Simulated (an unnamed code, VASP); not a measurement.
# Mo in VASP and in the unnamed code

```
Mo
1.0
    -1.55568    1.55568    1.55568
     1.55568   -1.55568    1.55568
     1.55568    1.55568   -1.55568
Mo
1
Direct
  0.00000 0.00000 0.00000
```

Alike in both runs: functional LDA; k mesh 18 × 18 × 18; occupations gaussian, width 0.1 eV; no spin polarisation.

The unnamed code relaxed the structure, and its values are those at the end. VASP's run is a single point on that final structure, the one shown.

```csv
,VASP,unnamed code
version,VASP 6.6.1,unnamed code
potentials or method,"VASP PAW LDA potentials, release 64 (Mo_sv)","scalar-relativistic, plane waves, PAW"
plane-wave cutoff (eV),520,420
valence electrons in the cell,14,14
```

|  | VASP | unnamed code | unnamed code less VASP |
| --- | --- | --- | --- |
| gap on the k mesh at the Fermi level (eV) | none | none | - |
| pressure (GPa) | 1.2 | 0.0 | -1.17 |

The unnamed code warns that its potentials were made for another functional, while VASP's fit it. LDA's correlation is that of Perdew and Zunger in VASP and of Perdew and Wang (1992) in the unnamed code. A gap of «none» marks a metal or a gap that the smearing closes.

Run times:

|  | VASP | unnamed code |
| --- | --- | --- |
| wall time | not given | 9.7 s |
| run on | 1 core | 2 threads |
| processor | Intel Xeon Platinum 8488C (Sapphire Rapids) | Arm Neoverse N1 |
| launch command | `mpirun -np 1 vasp_std > vasp.out` | `dft run input.yaml --threads 2 --pin off --max-ram 4096MiB --backend cpu --events-out ev --progress --plain --runs-dir out` |

Each time is that of a single run on a shared host, so it is rough. The unnamed code's time covers its whole relaxation, of 5 steps. The unnamed code was a development build.
